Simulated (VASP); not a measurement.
## WSe2: single point with PBEsol+D3(BJ)

WSe2, a sheet with vacuum:

```
CELL_PARAMETERS angstrom
3.24044 0.00000 0.00000
-1.62022 2.80630 0.00000
0.00000 0.00000 30.52000
ATOMIC_POSITIONS crystal
Se 0.66667 0.33333 0.22934
Se 0.66667 0.33333 0.33947
W 0.33333 0.66667 0.28440
```

```json
{
 "Program": "VASP 6.6.1",
 "Task": "single point",
 "Functional": "PBEsol",
 "Dispersion": "D3(BJ)",
 "Potentials or basis": "VASP PAW PBE potentials, release 64 (Se, W_sv)",
 "Cutoff": "400 eV",
 "k mesh": "12 × 12 × 1",
 "Occupations": "gaussian, width 0.03 eV",
 "Spin": "no spin polarisation",
 "Dipole correction": "yes",
 "Further INCAR settings": "ALGO = Normal; EDIFF = 1e-06; NBANDS = 20; NELMDL = -8"
}
```

```
Largest force              : 0.066 eV/Å
Band gap on the k mesh     : 1.65 eV (least direct gap 1.81 eV)
Dispersion energy per atom : -0.292 eV
```

Forces in eV/Å, atoms in the order of the input:
```
Se   0.000  0.000 -0.066
Se   0.000  0.000  0.066
W    0.000  0.000  0.000
```

Levels at points of the mesh, in eV from the valence-band top:
| k point | band 10 | band 11 | band 12 | band 13 | band 14 | band 15 | band 16 | band 17 |
| --- | --- | --- | --- | --- | --- | --- | --- | --- |
| (0.00, 0.00, 0.00) | -2.29 | -1.10 | -1.10 | -0.52 | 3.15 | 3.15 | 3.33 | 3.33 |
| (0.50, 0.00, 0.00) | -2.99 | -2.26 | -1.05 | -0.77 | 2.65 | 2.91 | 3.78 | 4.55 |

Wall time 3.3 min on 1 thread of Intel(R) Xeon(R) Processor (Emerald Rapids), with other jobs on the host, peak memory 0.36 GiB.

Caveat: the PAW data sets were made with another functional, which shifts forces and pressure a little; spin-orbit coupling is left out, which moves the levels of the heavy elements.
